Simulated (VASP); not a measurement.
# MnHg (Pm-3m) in VASP: a series of runs

MnHg is run at these levels: PBE, r2SCAN; tasks: single point.

Program: VASP 6.6.1. These are calculated values, not measurements. Logs are shortened: lines on timing, memory, paths and dates and some standing lists are left out, and cuts for length are marked.

## Step 1: The cell of the first run

Symmetry: Pm-3m, No. 221, cubic system. Conventional cell: a = 3.315 Å, b = 3.315 Å, c = 3.315 Å, α = 90.00°, β = 90.00°, γ = 90.00°. Mn (site symmetry m-3m) has 8 Hg at 2.87 Å and 6 Mn at 3.31 to 3.32 Å within 3.8 Å. Within 3.8 Å of Hg (site symmetry m-3m) lie 8 Mn at 2.87 Å and 6 Hg at 3.31 Å.

## Step 2: Single point, PBE

Input file INCAR:

```
SYSTEM = MnHg
PREC     = Accurate       ! precision mode
ENCUT    = 520            ! plane-wave cutoff, eV
EDIFF    = 1E-7           ! SCF threshold, eV
ISMEAR   = -1             ! smearing method
SIGMA    = 0.05           ! smearing width, eV
LREAL    = .FALSE.        ! projectors in reciprocal space
LASPH    = .TRUE.         ! aspherical terms in the spheres
NELM     = 100            ! most SCF steps
ALGO     = Normal         ! electronic algorithm
ISIF     = 2              ! what is computed and relaxed
LWAVE    = .FALSE.        ! write WAVECAR
LCHARG   = .FALSE.        ! write CHGCAR
GGA      = PE             ! functional
NBANDS   = 33             ! bands
```

Input file KPOINTS:

```
regular mesh
0
G
  5 10 10
  0 0 0
```

Input file POSCAR:

```
MnHg
1.0
    6.6300000000      0.0000000000      0.0000000000
    0.0000000000      3.3150000000      0.0000000000
    0.0000000000      0.0000000000      3.3150000000
Mn Hg
2 2
Direct
    0.2500000000      0.5000000000      0.5000000000
    0.7500000000      0.5000000000      0.5000000000
    0.0000000000      0.0000000000      0.0000000000
    0.5000000000      0.0000000000      0.0000000000
```

Potentials or basis: VASP PAW PBE potentials, release 64 (Mn_pv, Hg).

On the command line:

```console
$ cat potpaw_PBE.64/Mn_pv/POTCAR potpaw_PBE.64/Hg/POTCAR > POTCAR
$ mpirun -np 1 vasp_std > vasp.out
```

OUTCAR:

```text
SYSTEM = MnHg
   PREC = Accurate
   ENCUT = 520
   EDIFF = 1E-7
   ISMEAR = -1
   LREAL = .FALSE.
   LASPH = .TRUE.
   NELM = 100
   ISIF = 2
   GGA = PE

 ion  position               nearest neighbor table
   1  0.250  0.500  0.500-   3 2.87   4 2.87   3 2.87   4 2.87   3 2.87   4 2.87   3 2.87   4 2.87

   2  0.750  0.500  0.500-   3 2.87   4 2.87   3 2.87   4 2.87   3 2.87   4 2.87   3 2.87   4 2.87

   3  0.000  0.000  0.000-   1 2.87   2 2.87   1 2.87   2 2.87   1 2.87   2 2.87   1 2.87   2 2.87
                             4 3.31   4 3.31
   4  0.500  0.000  0.000-   1 2.87   2 2.87   1 2.87   2 2.87   1 2.87   2 2.87   1 2.87   2 2.87
                             3 3.31   3 3.31

  LATTYP: Found a simple tetragonal cell.
 ALAT       =     3.3150000000
 C/A-ratio  =     2.0000000000

  Lattice vectors:

 A1 = (   0.0000000000,   3.3150000000,   0.0000000000)
 A2 = (   0.0000000000,   0.0000000000,   3.3150000000)
 A3 = (   6.6300000000,   0.0000000000,   0.0000000000)

Analysis of symmetry for initial positions (statically):
=====================================================================
 Subroutine PRICEL returns following result:

  LATTYP: Found a simple cubic cell.
 ALAT       =     3.3150000000

  Lattice vectors:

 A1 = (   3.3150000000,   0.0000000000,   0.0000000000)
 A2 = (   0.0000000000,   3.3150000000,   0.0000000000)
 A3 = (   0.0000000000,   0.0000000000,   3.3150000000)

   2 primitive cells build up your supercell.

 Routine SETGRP: Setting up the symmetry group for a
 simple tetragonal supercell.

 Subroutine GETGRP returns: Found 16 space group operations
 (whereof 16 operations were pure point group operations)
 out of a pool of 16 trial point group operations.

The static configuration has the point symmetry D_4h.

Analysis of symmetry for dynamics (positions and initial velocities):
=====================================================================
 Subroutine PRICEL returns following result:

  LATTYP: Found a simple cubic cell.
 ALAT       =     3.3150000000

  Lattice vectors:

 A1 = (   3.3150000000,   0.0000000000,   0.0000000000)
 A2 = (   0.0000000000,   3.3150000000,   0.0000000000)
 A3 = (   0.0000000000,   0.0000000000,   3.3150000000)

   2 primitive cells build up your supercell.

 Routine SETGRP: Setting up the symmetry group for a
 simple tetragonal supercell.

 Subroutine GETGRP returns: Found 16 space group operations
 (whereof 16 operations were pure point group operations)
 out of a pool of 16 trial point group operations.

The dynamic configuration has the point symmetry D_4h.

 Subroutine INISYM returns: Found 16 space group operations
 (whereof 16 operations are pure point group operations),
 and found     2 'primitive' translations

----------------------------------------------------------------------------------------

                                     Primitive cell

  volume of cell :      36.4293

  direct lattice vectors                    reciprocal lattice vectors
     3.315000000  0.000000000  0.000000000     0.301659125  0.000000000  0.000000000
     0.000000000  3.315000000  0.000000000     0.000000000  0.301659125  0.000000000
     0.000000000  0.000000000  3.315000000     0.000000000  0.000000000  0.301659125

  length of vectors
     3.315000000  3.315000000  3.315000000     0.301659125  0.301659125  0.301659125

  position of ions in fractional coordinates (direct lattice)
     0.500000000  0.500000000  0.500000000
     0.000000000  0.000000000  0.000000000

  ion indices of the primitive-cell ions
   primitive index   ion index
                 1           1
                 2           3

----------------------------------------------------------------------------------------

 KPOINTS: regular mesh

Automatic generation of k-mesh.
 Grid dimensions read from file:
 generate k-points for:    5   10   10

 Generating k-lattice:

  Cartesian coordinates                     Fractional coordinates (reciprocal lattice)
     0.030165913  0.000000000  0.000000000     0.200000000  0.000000000  0.000000000
     0.000000000  0.030165913  0.000000000     0.000000000  0.100000000  0.000000000
     0.000000000  0.000000000  0.030165913     0.000000000  0.000000000  0.100000000

  Length of vectors
     0.030165913  0.030165913  0.030165913

  Shift w.r.t. Gamma in fractional coordinates (k-lattice)
     0.000000000  0.000000000  0.000000000

 Subroutine IBZKPT returns following result:
 ===========================================

 Found     63 irreducible k-points:

 Following reciprocal coordinates:
            Coordinates               Weight
  0.000000  0.000000  0.000000      1.000000
  0.200000  0.000000  0.000000      2.000000
  0.400000  0.000000  0.000000      2.000000
  0.000000  0.100000  0.000000      4.000000
  0.200000  0.100000  0.000000      8.000000
  0.400000  0.100000  0.000000      8.000000
[... 16 lines left out ...]
  0.200000  0.200000  0.100000     16.000000
  0.400000  0.200000  0.100000     16.000000
 [... further k-points ...]
   k-points           NKPTS =     63   k-points in BZ     NKDIM =     63   number of bands    NBANDS=     33
   number of dos      NEDOS =    301   number of ions     NIONS =      4
   total plane-waves  NPLWV =  39200
   dimension x,y,z NGX =    50 NGY =   28 NGZ =   28
   dimension x,y,z NGXF=   100 NGYF=   56 NGZF=   56
   ions per type =               2   2
   NGX,Y,Z   is equivalent  to a cutoff of  12.54, 14.04, 14.04 a.u.
   NGXF,Y,Z  is equivalent  to a cutoff of  25.07, 28.08, 28.08 a.u.
 SYSTEM =  MnHg
   PREC   = accura    normal or accurate (medium, high low for compatibility)
   ISTART =      0    job   : 0-new  1-cont  2-samecut
   ICHARG =      2    charge: 1-file 2-atom 10-const
   ISPIN  =      1    spin polarized calculation?
   LNONCOLLINEAR =      F non collinear calculations
   LSORBIT =      F    spin-orbit coupling
   LASPH  =      T    aspherical Exc in radial PAW
   ENCUT  =  520.0 eV  38.22 Ry    6.18 a.u.  12.33  6.16  6.16*2*pi/ulx,y,z
   NELM   =    100;   NELMIN=  2; NELMDL= -5     # of ELM steps
   EDIFF  = 0.1E-06   stopping-criterion for ELM
   LREAL  =      F    real-space projection
   EDIFFG = 0.1E-05   stopping-criterion for IOM
   NSW    =      0    number of steps for IOM
   IBRION =     -1    ionic relax: 0-MD 1-quasi-New 2-CG
   NFREE  =      0    steps in history (QN), initial steepest desc. (CG)
   ISIF   =      2    stress and relaxation
   ISYM   =      2    0-nonsym 1-usesym 2-fastsym
   POTIM  = 0.5000    time-step for ionic-motion
   TEBEG  =    0.0;   TEEND  =   0.0 temperature during run
   PSTRESS=    0.0 pullay stress
   NELECT =      50.0000    total number of electrons
   NUPDOWN=      -1.0000    fix difference up-down
   EMIN   =  10.00;   EMAX   =-10.00  energy-range for DOS
   EFERMI =   0.00;   METHOD = LEGACY
   ISMEAR =    -1;   SIGMA  =   0.05  broadening in eV -4-tet -1-fermi 0-gaus
   EFERMI_NEDOS =   21; number of points for ismear=-14 and -15
   IALGO  =     38    algorithm
   IMIX   =      4    mixing-type and parameters
     AMIX     =   0.40;   BMIX     =  1.00
     AMIX_MAG =   1.60;   BMIX_MAG =  1.00
  volume/ion in A,a.u.               =      18.21       122.92
  Fermi-wavevector in a.u.,A,eV,Ry     =   1.444014  2.728790 28.370534  2.085175
  Thomas-Fermi vector in A             =   2.562356
   LORBIT       =      0    0 simple, 1 ext, 2 COOP (PROOUT), +10 PAW based schemes
   GGA     = PE    functional components
   LHFCALC =     F    Hartree Fock is set to
   AEXX    =    0.0000 exact exchange contribution
   IVDW    =     0    specifies the selected vdW correction
   LEPSILON=     F    determine dielectric tensor
   LRPA    =     F    only Hartree local field effects (RPA)
 non-spin polarized calculation
  energy-cutoff  :      520.00
  volume of cell :       72.86
 maximum number of plane-waves:      1988
 NGX is ok and might be reduce to    50
   NGX = 25   NGY = 13   NGZ = 13

 number of electron      50.0000021 magnetization

 Free energy of the ion-electron system (eV)
  ---------------------------------------------------
  ext. energy  EPLUGINS =         0.00000000
  ---------------------------------------------------
  free energy    TOTEN  =       -14.09474015 eV

  energy without entropy =      -14.00516373  energy(sigma->0) =      -14.04995194

 E-fermi :   4.7557     XC(G=0): -11.7306

 val. band max:        4.7527105785   @ k =   0.4000   0.3000   0.2000
 cond. band min:       4.7596778505   @ k =   0.4000   0.3000   0.2000
 fundamental gap:      0.0069672719
 Fermi energy:         4.7556762802

 k-point     1 :       0.0000    0.0000    0.0000
  band No.  band energies     occupation
      1     -42.9051      2.00000
      2     -42.8872      2.00000
      3     -42.8872      2.00000
      4     -42.8872      2.00000
      5     -42.8861      2.00000
      6     -42.8861      2.00000
[... 25 lines left out ...]
     32      10.5556      0.00000
     33      14.5246      0.00000

 k-point     2 :       0.2000    0.0000    0.0000
  band No.  band energies     occupation
      1     -42.9034      2.00000
      2     -42.8890      2.00000
      3     -42.8871      2.00000
      4     -42.8871      2.00000
      5     -42.8862      2.00000
      6     -42.8862      2.00000
[... 25 lines left out ...]
     32      10.8719      0.00000
     33      14.5108      0.00000

 k-point     3 :       0.4000    0.0000    0.0000
  band No.  band energies     occupation
      1     -42.8989      2.00000
      2     -42.8934      2.00000
      3     -42.8869      2.00000
      4     -42.8869      2.00000
      5     -42.8865      2.00000
      6     -42.8865      2.00000
[... 25 lines left out ...]
     32      11.7396      0.00000
     33      13.0030      0.00000

 k-point     4 :       0.0000    0.1000    0.0000
  band No.  band energies     occupation
      1     -42.9049      2.00000
      2     -42.8890      2.00000
      3     -42.8877      2.00000
      4     -42.8871      2.00000
      5     -42.8871      2.00000
      6     -42.8860      2.00000
[... 673 lines left out ...]
     32      11.2128      0.00000
     33      11.9768      0.00000

 k-point    23 :       0.2000    0.2000    0.1000
  band No.  band energies     occupation
      1     -42.9025      2.00000
      2     -42.8931      2.00000
      3     -42.8920      2.00000
      4     -42.8884      2.00000
      5     -42.8884      2.00000
      6     -42.8873      2.00000
[... 25 lines left out ...]
     32      10.4941      0.00000
     33      10.9052      0.00000

 k-point    24 :       0.4000    0.2000    0.1000
  band No.  band energies     occupation
      1     -42.8982      2.00000
      2     -42.8930      2.00000
      3     -42.8926      2.00000
      4     -42.8923      2.00000
      5     -42.8881      2.00000
      6     -42.8877      2.00000
[... 25 lines left out ...]
     32       9.4820      0.00000
     33      11.3235      0.00000

 [... further k-points ...]

------------------------ aborting loop because EDIFF is reached ----------------------------------------

  FORCE on cell =-STRESS in cart. coord.  units (eV):
  Direction    XX          YY          ZZ          XY          YZ          ZX
  --------------------------------------------------------------------------------------
  -------------------------------------------------------------------------------------
  Total       -6.5334511     -6.5369812     -6.5369812      0.0000000      0.0000000      0.0000000
  in kB     -143.6721646   -143.7497913   -143.7497913      0.0000000      0.0000000      0.0000000
  external PRESSURE =    -143.7239157 kB  Pullay stress =       0.0000000 kB

 VOLUME and BASIS-vectors are now :
 -----------------------------------------------------------------------------
  energy-cutoff  :      520.00
  volume of cell :       72.86
      direct lattice vectors                 reciprocal lattice vectors
     6.630000000  0.000000000  0.000000000     0.150829563  0.000000000  0.000000000
     0.000000000  3.315000000  0.000000000     0.000000000  0.301659125  0.000000000
     0.000000000  0.000000000  3.315000000     0.000000000  0.000000000  0.301659125

 POSITION                                       TOTAL-FORCE (eV/Angst)
 -----------------------------------------------------------------------------------
      1.65750      1.65750      1.65750         0.000000      0.000000      0.000000
      4.97250      1.65750      1.65750         0.000000      0.000000      0.000000
      0.00000      0.00000      0.00000         0.000000      0.000000      0.000000
      3.31500      0.00000      0.00000        -0.000000     -0.000000     -0.000000
 -----------------------------------------------------------------------------------
    total drift:                                0.000000      0.000000     -0.000000

  FREE ENERGIE OF THE ION-ELECTRON SYSTEM (eV)
  ---------------------------------------------------
  free  energy   TOTEN  =       -14.0947401480 eV

  energy  without entropy=      -14.0051637324  energy(sigma->0) =      -14.04995194
```

Run time: 66 s. Hardware: 1 thread of Intel Xeon 6975P-C (Granite Rapids), shared host; peak memory 0.26 GiB.

What came out:

```yaml
Free_energy: -14.0947 eV
Pressure: -14.4 GPa
Band_gap_on_the_k_mesh: zero (bands 25 and 26 overlap by 0.67 eV)
```

Caveat: the cell stands under tension; spin-orbit coupling is left out, which moves the levels of the heavy elements; the run has no spin polarisation. Spin polarisation is off, so any magnetic state and its effect on volume and gap are missing.

## Step 3: Single point, r2SCAN

POSCAR is that of step 2.

Input file INCAR.step1:

```
ALGO     = Normal         # electronic algorithm
EDIFF    = 1E-4           # SCF threshold, eV
ENCUT    = 520            # plane-wave cutoff, eV
GGA      = PE             # functional
ISMEAR   = -1             # smearing method
LASPH    = True           # aspherical terms in the spheres
LCHARG   = False          # write CHGCAR
LREAL    = False          # projectors in reciprocal space
LWAVE    = True           # write WAVECAR
NBANDS   = 33             # bands
NELM     = 80             # most SCF steps
PREC     = Accurate       # precision mode
SIGMA    = 0.05           # smearing width, eV
```

Input file INCAR.step2:

```
ALGO     = Normal         # electronic algorithm
EDIFF    = 1E-7           # SCF threshold, eV
ENCUT    = 520            # plane-wave cutoff, eV
ISIF     = 2              # what is computed and relaxed
ISMEAR   = -1             # smearing method
ISTART   = 1            
LASPH    = True           # aspherical terms in the spheres
LCHARG   = False          # write CHGCAR
LMIXTAU  = True         
LREAL    = False          # projectors in reciprocal space
LWAVE    = False          # write WAVECAR
METAGGA  = R2SCAN         # meta-GGA
NBANDS   = 33             # bands
NELM     = 80             # most SCF steps
PREC     = Accurate       # precision mode
SIGMA    = 0.05           # smearing width, eV
```

Input file KPOINTS:

```
k-points
0
Gamma
  5 10 10
```

Potentials or basis: VASP PAW PBE potentials, release 64 (Mn_pv, Hg).

On the command line:

```console
$ cat potpaw_PBE.64/Mn_pv/POTCAR potpaw_PBE.64/Hg/POTCAR > POTCAR
$ cp INCAR.step1 INCAR
$ mpirun -np 1 vasp_std > vasp.out
$ cp INCAR.step2 INCAR
$ mpirun -np 1 vasp_std > vasp.out
```

Run time: 4.2 min. Hardware: 1 thread of Intel Xeon 6975P-C (Granite Rapids), shared host; peak memory 0.29 GiB.

It converged, with:

```yaml
Free_energy: -122.6114 eV
Pressure: -18.0 GPa
Band_gap_on_the_k_mesh: zero (bands 25 and 26 overlap by 0.59 eV)
```

Levels at points of the mesh, in eV from the Fermi level:
```tsv
k point	band 23	band 24	band 25	band 26	band 27	band 28
(0.00, 0.00, 0.00)	-0.53	-0.53	0.12	0.30	0.30	0.30
(0.00, 0.50, 0.00)	-0.57	-0.53	-0.53	0.12	0.20	0.20
(0.00, 0.50, 0.50)	-0.57	0.20	0.20	0.42	0.44	0.44
```

Caveat: the cell stands under tension; the PAW data sets were made with another functional, which shifts forces and pressure a little; spin-orbit coupling is left out, which moves the levels of the heavy elements; the run has no spin polarisation. Spin polarisation is off, so any magnetic state and its effect on volume and gap are missing.
